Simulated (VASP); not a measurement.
Wanted: the native input for a VASP 6.6.1 run.

```
Task                   : single point
Functional             : PBE
Potentials or basis    : VASP PAW PBE potentials, release 64 (Ti_sv, Ge_d)
Cutoff                 : 500 eV
k mesh                 : 6 × 6 × 6
Occupations            : gaussian, width 0.1 eV
Spin                   : no spin polarisation
Dipole correction      : no
Further INCAR settings : ALGO = Normal; EDIFF = 1e-06; NBANDS = 103
```

The structure of Ti4Ge3 lies in POSCAR:

```
Ti4Ge3
1.0
   -3.9022344330      3.9022344330      3.9022344330
    3.9022344330     -3.9022344330      3.9022344330
    3.9022344330      3.9022344330     -3.9022344330
Ti Ge
8 6
Direct
    0.5000000000      0.0000000000      0.8544333102
    0.0000000000      0.8544333102      0.5000000000
    0.8544333102      0.5000000000      0.0000000000
    0.3544333102      0.5000000000      0.0000000000
    0.1455666898      0.1455666898      0.1455666898
    0.0000000000      0.3544333102      0.5000000000
    0.5000000000      0.0000000000      0.3544333102
    0.6455666898      0.6455666898      0.6455666898
    0.6250000000      0.3750000000      0.2500000000
    0.3750000000      0.2500000000      0.6250000000
    0.1250000000      0.7500000000      0.8750000000
    0.7500000000      0.8750000000      0.1250000000
    0.8750000000      0.1250000000      0.7500000000
    0.2500000000      0.6250000000      0.3750000000
```

These files were run (other wordings do the same):

INCAR

```
SYSTEM = Ti4Ge3
PREC = Accurate
ENCUT = 500
EDIFF = 1E-6
ISMEAR = 0
SIGMA = 0.1
LREAL = .FALSE.
LASPH = .TRUE.
NELM = 120
ALGO = Normal
ISIF = 2
LWAVE = .FALSE.
LCHARG = .FALSE.
GGA = PE
NBANDS = 103
GGA_COMPAT = .FALSE.
```

KPOINTS

```
Automatic mesh
0
G
  6 6 6
  0 0 0
```

Potentials or basis: VASP PAW PBE potentials, release 64 (Ti_sv, Ge_d).

Launch:

```sh
$ cat potpaw_PBE.64/Ti_sv/POTCAR potpaw_PBE.64/Ge_d/POTCAR > POTCAR
$ mpirun -np 1 vasp_std > vasp.out
```

It gave:

```
Pressure               : -3.5 GPa
Largest force          : 0.004 eV/Å
Band gap on the k mesh : zero (bands 90 and 91 overlap by 0.75 eV)
```

Caveat: the cell stands under tension.

Run time: 11 min on 1 thread of Oxide Virtual Turin-like Processor, with other jobs on the host, peak memory 0.45 GiB.
